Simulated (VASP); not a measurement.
# AlSn in VASP: notebook, part 2 of 3

VASP 6.6.1.

### 3 Single point, PBE+D4

Contents of INCAR:

```
SYSTEM = AlSn
PREC = Accurate ; ENCUT = 520
EDIFF = 1E-6 ; ISMEAR = 1
SIGMA = 0.28 ; LREAL = .False.
LASPH = .True. ; NELM = 100
ALGO = Normal ; ISIF = 2
LWAVE = .False. ; LCHARG = .True.
GGA = PE ; IVDW = 13
LELF = .True. ; LVHAR = .True.
NBANDS = 16
```

Contents of KPOINTS:

```
Automatic mesh
0
Gamma
  3 3 2
  0 0 0
```

Contents of POSCAR:

```
AlSn
1.0
    4.1981056157      0.0000000000      0.0000000000
   -2.0990528078      3.6356661109      0.0000000000
    0.0000000000      0.0000000000      3.3068470000
Al Sn
1 1
Direct
    0.0000000000      0.0000000000      0.0000000000
    0.3333333333      0.6666666667      0.5151201431
```

Potentials or basis: VASP PAW PBE potentials, release 64 (Al, Sn_d).

Launch:

```
$ cat potpaw_PBE.64/Al/POTCAR potpaw_PBE.64/Sn_d/POTCAR > POTCAR
$ mpirun -np 1 vasp_std > vasp.out
```

OUTCAR:

```text
SYSTEM = AlSn
   PREC = Accurate
   ENCUT = 520
   EDIFF = 1E-6
   ISMEAR = 1
   LREAL = .False.
   LASPH = .True.
   NELM = 100
   ISIF = 2
   GGA = PE
   IVDW = 13

 ion  position               nearest neighbor table
   1  0.000  0.000  0.000-   2 2.91   2 2.91   2 2.91   2 2.96   2 2.96   2 2.96
   2  0.333  0.667  0.515-   1 2.91   1 2.91   1 2.91   1 2.96   1 2.96   1 2.96

  LATTYP: Found a hexagonal cell.
 ALAT       =     4.1981056157
 C/A-ratio  =     0.7876998110

  Lattice vectors:

 A1 = (   4.1981056157,   0.0000000000,   0.0000000000)
 A2 = (  -2.0990528078,   3.6356661109,   0.0000000000)
 A3 = (   0.0000000000,   0.0000000000,   3.3068470000)

Analysis of symmetry for initial positions (statically):
=====================================================================
 Subroutine PRICEL returns:
 Original cell was already a primitive cell.

 Routine SETGRP: Setting up the symmetry group for a
 hexagonal supercell.

 Subroutine GETGRP returns: Found  6 space group operations
 (whereof  6 operations were pure point group operations)
 out of a pool of 24 trial point group operations.

The static configuration has the point symmetry C_3v.

Analysis of symmetry for dynamics (positions and initial velocities):
=====================================================================
 Subroutine PRICEL returns:
 Original cell was already a primitive cell.

 Routine SETGRP: Setting up the symmetry group for a
 hexagonal supercell.

 Subroutine GETGRP returns: Found  6 space group operations
 (whereof  6 operations were pure point group operations)
 out of a pool of 24 trial point group operations.

The dynamic configuration has the point symmetry C_3v.

 Subroutine INISYM returns: Found  6 space group operations
 (whereof  6 operations are pure point group operations),
 and found     1 'primitive' translations

----------------------------------------------------------------------------------------

                                     Primitive cell

  volume of cell :      50.4721

  direct lattice vectors                    reciprocal lattice vectors
     4.198105616  0.000000000  0.000000000     0.238202678  0.137526380  0.000000000
    -2.099052808  3.635666111  0.000000000     0.000000000  0.275052760  0.000000000
     0.000000000  0.000000000  3.306847000     0.000000000  0.000000000  0.302402863

  length of vectors
     4.198105616  4.198105616  3.306847000     0.275052760  0.275052760  0.302402863

  position of ions in fractional coordinates (direct lattice)
     0.000000000  0.000000000  0.000000000
     0.333333333  0.666666667  0.515120143

  ion indices of the primitive-cell ions
   primitive index   ion index
                 1           1
                 2           2

----------------------------------------------------------------------------------------

 KPOINTS: Automatic mesh

Automatic generation of k-mesh.
 Grid dimensions read from file:
 generate k-points for:    3    3    2

 Generating k-lattice:

  Cartesian coordinates                     Fractional coordinates (reciprocal lattice)
     0.079400893  0.045842127  0.000000000     0.333333333  0.000000000  0.000000000
     0.000000000  0.091684253  0.000000000     0.000000000  0.333333333  0.000000000
     0.000000000  0.000000000  0.151201431     0.000000000  0.000000000  0.500000000

  Length of vectors
     0.091684253  0.091684253  0.151201431

  Shift w.r.t. Gamma in fractional coordinates (k-lattice)
     0.000000000  0.000000000  0.000000000

 Subroutine IBZKPT returns following result:
 ===========================================

 Found      6 irreducible k-points:

 Following reciprocal coordinates:
            Coordinates               Weight
  0.000000  0.000000  0.000000      1.000000
  0.333333 -0.000000  0.000000      6.000000
  0.333333  0.333333  0.000000      2.000000
  0.000000  0.000000  0.500000      1.000000
  0.333333 -0.000000  0.500000      6.000000
  0.333333  0.333333  0.500000      2.000000
   k-points           NKPTS =      6   k-points in BZ     NKDIM =      6   number of bands    NBANDS=     16
   number of dos      NEDOS =    301   number of ions     NIONS =      2
   total plane-waves  NPLWV =  28672
   dimension x,y,z NGX =    32 NGY =   32 NGZ =   28
   dimension x,y,z NGXF=    64 NGYF=   64 NGZF=   56
   ions per type =               1   1
   NGX,Y,Z   is equivalent  to a cutoff of  12.67, 12.67, 14.08 a.u.
   NGXF,Y,Z  is equivalent  to a cutoff of  25.34, 25.34, 28.15 a.u.
 SYSTEM =  AlSn
   PREC   = accura    normal or accurate (medium, high low for compatibility)
   ISTART =      0    job   : 0-new  1-cont  2-samecut
   ICHARG =      2    charge: 1-file 2-atom 10-const
   ISPIN  =      1    spin polarized calculation?
   LNONCOLLINEAR =      F non collinear calculations
   LSORBIT =      F    spin-orbit coupling
   LASPH  =      T    aspherical Exc in radial PAW
   ENCUT  =  520.0 eV  38.22 Ry    6.18 a.u.   7.81  7.81  6.15*2*pi/ulx,y,z
   NELM   =    100;   NELMIN=  2; NELMDL= -5     # of ELM steps
   EDIFF  = 0.1E-05   stopping-criterion for ELM
   LREAL  =      F    real-space projection
   EDIFFG = 0.1E-04   stopping-criterion for IOM
   NSW    =      0    number of steps for IOM
   IBRION =     -1    ionic relax: 0-MD 1-quasi-New 2-CG
   NFREE  =      0    steps in history (QN), initial steepest desc. (CG)
   ISIF   =      2    stress and relaxation
   ISYM   =      2    0-nonsym 1-usesym 2-fastsym
   POTIM  = 0.5000    time-step for ionic-motion
   TEBEG  =    0.0;   TEEND  =   0.0 temperature during run
   PSTRESS=    0.0 pullay stress
   NELECT =      17.0000    total number of electrons
   NUPDOWN=      -1.0000    fix difference up-down
   EMIN   =  10.00;   EMAX   =-10.00  energy-range for DOS
   EFERMI =   0.00;   METHOD = LEGACY
   ISMEAR =     1;   SIGMA  =   0.28  broadening in eV -4-tet -1-fermi 0-gaus
   EFERMI_NEDOS =   21; number of points for ismear=-14 and -15
   IALGO  =     38    algorithm
   IMIX   =      4    mixing-type and parameters
     AMIX     =   0.40;   BMIX     =  1.00
     AMIX_MAG =   1.60;   BMIX_MAG =  1.00
  volume/ion in A,a.u.               =      25.24       170.30
  Fermi-wavevector in a.u.,A,eV,Ry     =   1.139044  2.152482 17.652500  1.297422
  Thomas-Fermi vector in A             =   2.275748
   LORBIT       =      0    0 simple, 1 ext, 2 COOP (PROOUT), +10 PAW based schemes
   GGA     = PE    functional components
   LHFCALC =     F    Hartree Fock is set to
   AEXX    =    0.0000 exact exchange contribution
   IVDW    =    13    specifies the selected vdW correction
   LEPSILON=     F    determine dielectric tensor
   LRPA    =     F    only Hartree local field effects (RPA)
 non-spin polarized calculation
 Methfessel and Paxton  Order N= 1 SIGMA  =   0.28
  energy-cutoff  :      520.00
  volume of cell :       50.47
 maximum number of plane-waves:      1374
 NGX is ok and might be reduce to    32
   NGX = 15   NGY = 15   NGZ = 13

 number of electron      16.9999999 magnetization

 Free energy of the ion-electron system (eV)
  ---------------------------------------------------
  ext. energy  EPLUGINS =         0.00000000
  ---------------------------------------------------
  free energy    TOTEN  =        -7.80506200 eV

  energy without entropy =       -7.80696989  energy(sigma->0) =       -7.80569796

 E-fermi :   6.4480     XC(G=0):  -9.5373

 val. band max:        6.2320259399   @ k =   0.0000   0.0000   0.0000
 cond. band min:       6.6636365772   @ k =   0.3333   0.3333   0.5000
 fundamental gap:      0.4316106373
 Fermi energy:         6.4480048375

 k-point     1 :       0.0000    0.0000    0.0000
  band No.  band energies     occupation
      1     -14.9944      2.00000
      2     -14.8893      2.00000
      3     -14.8893      2.00000
      4     -14.8707      2.00000
      5     -14.8707      2.00000
      6      -4.0013      2.00000
[... 8 lines left out ...]
     15      18.0823      0.00000
     16      19.2798      0.00000
[... 77 lines left out ...]
 k-point     6 :       0.3333    0.3333    0.5000
  band No.  band energies     occupation
      1     -14.9451      2.00000
      2     -14.9424      2.00000
      3     -14.8738      2.00000
      4     -14.8694      2.00000
      5     -14.8064      2.00000
      6       1.0449      2.00000
[... 8 lines left out ...]
     15      16.4457      0.00000
     16      16.5695      0.00000

------------------------ aborting loop because EDIFF is reached ----------------------------------------

  DFT-D4 for vdW energy calculation

  Edisp (eV):   -0.66159

  FORCE on cell =-STRESS in cart. coord.  units (eV):
  Direction    XX          YY          ZZ          XY          YZ          ZX
  --------------------------------------------------------------------------------------
  -------------------------------------------------------------------------------------
  Total      -0.03048    -0.03048    -2.92435    -0.00000     0.00000    -0.00000
  in kB      -0.96746    -0.96746   -92.82989    -0.00000     0.00000    -0.00000
  external pressure =      -31.59 kB  Pullay stress =        0.00 kB

 VOLUME and BASIS-vectors are now :
 -----------------------------------------------------------------------------
  energy-cutoff  :      520.00
  volume of cell :       50.47
      direct lattice vectors                 reciprocal lattice vectors
     4.198105616  0.000000000  0.000000000     0.238202678  0.137526380  0.000000000
    -2.099052808  3.635666111  0.000000000     0.000000000  0.275052760  0.000000000
     0.000000000  0.000000000  3.306847000     0.000000000  0.000000000  0.302402863

 POSITION                                       TOTAL-FORCE (eV/Angst)
 -----------------------------------------------------------------------------------
      0.00000      0.00000      0.00000        -0.000000      0.000000      0.090716
     -0.00000      2.42378      1.70342         0.000000      0.000000     -0.090716
 -----------------------------------------------------------------------------------
    total drift:                                0.000000     -0.000000      0.000229

  FREE ENERGIE OF THE ION-ELECTRON SYSTEM (eV)
  ---------------------------------------------------
  free  energy   TOTEN  =        -8.4666481561 eV

  energy  without entropy=       -8.4685560508  energy(sigma->0) =       -8.46728412
```

OSZICAR:

```text
N       E                     dE             d eps       ncg     rms          rms(c)
DAV:   1     0.975640681091E+02    0.97564E+02   -0.77424E+03   192   0.127E+03
DAV:   2     0.660367211728E+00   -0.96904E+02   -0.93382E+02   192   0.337E+02
DAV:   3    -0.762374184089E+01   -0.82841E+01   -0.82209E+01   232   0.786E+01
DAV:   4    -0.784113528931E+01   -0.21739E+00   -0.21735E+00   216   0.132E+01
DAV:   5    -0.785044945366E+01   -0.93142E-02   -0.93137E-02   296   0.277E+00    0.232E+00
DAV:   6    -0.781782881357E+01    0.32621E-01   -0.24655E-02   240   0.221E+00    0.135E+00
DAV:   7    -0.780467919449E+01    0.13150E-01   -0.25975E-02   256   0.197E+00    0.146E-01
DAV:   8    -0.780491258500E+01   -0.23339E-03   -0.32047E-03   248   0.699E-01    0.740E-02
DAV:   9    -0.780505384934E+01   -0.14126E-03   -0.20929E-04   232   0.103E-01    0.790E-03
DAV:  10    -0.780505997267E+01   -0.61233E-05   -0.82707E-06   280   0.211E-02    0.522E-03
DAV:  11    -0.780506198335E+01   -0.20107E-05   -0.37854E-06   224   0.102E-02    0.197E-03
DAV:  12    -0.780506199729E+01   -0.13940E-07   -0.10882E-07   152   0.363E-03
   1 F= -.84666482E+01 E0= -.84672841E+01  d E =0.190789E-02
```

stdout:

```text
POSCAR found type information on POSCAR AlSn
 POSCAR found :  2 types and       2 ions
 scaLAPACK will be used
 LDA part: xc-table for (Slater+PW92), standard interpolation
 POSCAR, INCAR and KPOINTS ok, starting setup
 FFT: planning ... GRIDC
 FFT: planning ... GRID_SOFT
 FFT: planning ... GRID
 WAVECAR not read
 entering main loop
```

It took 5.2 s on 1 thread of Intel Xeon 6975P-C, shared host; peak memory 0.16 GiB.

What came out:

- Free energy: -8.4666 eV
- Pressure: -3.2 GPa
- Largest force: 0.091 eV/Å
- Dispersion energy per atom: -0.331 eV

Forces on the atoms (eV/Å):
```
Al   0.000  0.000  0.091
Sn   0.000  0.000 -0.091
```

Caveat: the k points lie up to 0.95 Å⁻¹ apart; spin-orbit coupling is left out, which moves the levels of the heavy elements; pairwise dispersion overbinds metals, which lowers pressure and volume.

### 4 Single point, r2SCAN

This run uses another cell than the first one, of 21.48 Å³/atom, 0.851 times its volume.

Contents of POSCAR:

```
AlSn
1.0
    3.9782909977      0.0000000000      0.0000000000
   -1.9891454988      3.4453010677      0.0000000000
    0.0000000000      0.0000000000      3.1336990670
Al Sn
1 1
Direct
    0.0000000000      0.0000000000      0.0000000000
    0.3333333333      0.6666666667      0.5000000000
```

Contents of INCAR.step1:

```
ALGO = Normal
EDIFF = 1E-4
ENCUT = 520
GGA = PE
ISMEAR = -1
LASPH = True
LCHARG = False
LREAL = False
LWAVE = True
NBANDS = 16
NELM = 60
PREC = Accurate
SIGMA = 0.1
```

Contents of INCAR.step2:

```
ALGO = Normal
EDIFF = 1E-7
ENCUT = 520
ISIF = 2
ISMEAR = -1
ISTART = 1
LASPH = True
LCHARG = False
LMIXTAU = True
LREAL = False
LWAVE = False
METAGGA = R2SCAN
NBANDS = 16
NELM = 60
PREC = Accurate
SIGMA = 0.1
```

Contents of KPOINTS:

```
k-points
0
Gamma
  3 3 2
```

Potentials or basis: VASP PAW PBE potentials, release 64 (Al, Sn_d).

Launch:

```
$ cat potpaw_PBE.64/Al/POTCAR potpaw_PBE.64/Sn_d/POTCAR > POTCAR
$ cp INCAR.step1 INCAR
$ mpirun -np 1 vasp_std > vasp.out
$ cp INCAR.step2 INCAR
$ mpirun -np 1 vasp_std > vasp.out
```

OUTCAR:

```text
EDIFF = 1E-7
   ENCUT = 520
   ISIF = 2
   ISMEAR = -1
   ISTART = 1
   LASPH = True
   LREAL = False
   METAGGA = R2SCAN
   NELM = 60
   PREC = Accurate

 ion  position               nearest neighbor table
   1  0.000  0.000  0.000-   2 2.78   2 2.78   2 2.78   2 2.78   2 2.78   2 2.78
   2  0.333  0.667  0.500-   1 2.78   1 2.78   1 2.78   1 2.78   1 2.78   1 2.78

  LATTYP: Found a hexagonal cell.
 ALAT       =     3.9782909977
 C/A-ratio  =     0.7876998110

  Lattice vectors:
[... 280 lines left out ...]

------------------------ aborting loop because EDIFF is reached ----------------------------------------

  FORCE on cell =-STRESS in cart. coord.  units (eV):
  Direction    XX          YY          ZZ          XY          YZ          ZX
  --------------------------------------------------------------------------------------
  -------------------------------------------------------------------------------------
  Total        3.2617141      3.2617141      1.5159327      0.0000000      0.0000000      0.0000000
  in kB      121.6677459    121.6677459     56.5469895      0.0000000      0.0000000      0.0000000
  external PRESSURE =      99.9608271 kB  Pullay stress =       0.0000000 kB

 VOLUME and BASIS-vectors are now :
 -----------------------------------------------------------------------------
  energy-cutoff  :      520.00
  volume of cell :       42.95
      direct lattice vectors                 reciprocal lattice vectors
     3.978290998  0.000000000  0.000000000     0.251364217  0.145125198  0.000000000
    -1.989145499  3.445301068  0.000000000     0.000000000  0.290250396  0.000000000
     0.000000000  0.000000000  3.133699067     0.000000000  0.000000000  0.319111688

 POSITION                                       TOTAL-FORCE (eV/Angst)
 -----------------------------------------------------------------------------------
      0.00000      0.00000      0.00000         0.000000      0.000000      0.000000
     -0.00000      2.29687      1.56685        -0.000000      0.000000      0.000000
 -----------------------------------------------------------------------------------
    total drift:                               -0.000004      0.000002     -0.000000

  FREE ENERGIE OF THE ION-ELECTRON SYSTEM (eV)
  ---------------------------------------------------
  free  energy   TOTEN  =       -31.4762191976 eV

  energy  without entropy=      -31.4579630929  energy(sigma->0) =      -31.46709115
```

OSZICAR.step1:

```text
N       E                     dE             d eps       ncg     rms          rms(c)
DAV:   1     0.941818337358E+02    0.94182E+02   -0.79023E+03   200   0.133E+03
DAV:   2    -0.501356360339E-01   -0.94232E+02   -0.90751E+02   232   0.336E+02
DAV:   3    -0.748904641903E+01   -0.74389E+01   -0.74192E+01   224   0.706E+01
DAV:   4    -0.768791247726E+01   -0.19887E+00   -0.19883E+00   264   0.124E+01
DAV:   5    -0.769560557076E+01   -0.76931E-02   -0.76931E-02   272   0.236E+00    0.290E+00
DAV:   6    -0.764261360098E+01    0.52992E-01   -0.33055E-02   248   0.274E+00    0.167E+00
DAV:   7    -0.762084305410E+01    0.21771E-01   -0.32156E-02   264   0.225E+00    0.158E-01
DAV:   8    -0.762076071907E+01    0.82335E-04   -0.32669E-03   240   0.708E-01    0.929E-02
DAV:   9    -0.762084213250E+01   -0.81413E-04   -0.16115E-04   240   0.946E-02
   1 F= -.76208421E+01 E0= -.76082204E+01  d E =-.252434E-01
```

Wall time 19 s (1 thread of Intel Xeon 6975P-C, shared host); peak memory 0.16 GiB.

What came out:

```
Free energy : -31.4762 eV
Pressure    : 10.0 GPa
```

Levels at points of the mesh, in eV from the Fermi level:
| k point | band 4 | band 5 | band 6 | band 7 | band 8 | band 9 | band 10 | band 11 | band 12 | band 13 |
| --- | --- | --- | --- | --- | --- | --- | --- | --- | --- | --- |
| (0.00, 0.00, 0.00) | -21.90 | -21.90 | -12.00 | -0.19 | -0.19 | 2.18 | 3.38 | 3.57 | 3.57 | 6.18 |
| (0.00, 0.00, 0.50) | -21.93 | -21.82 | -8.25 | -7.15 | 3.43 | 3.43 | 4.45 | 4.45 | 5.44 | 5.87 |

Caveat: the k points lie up to 1.00 Å⁻¹ apart; the PAW data sets were made with another functional, which shifts forces and pressure a little; spin-orbit coupling is left out, which moves the levels of the heavy elements.

[end of part 2 of 3]
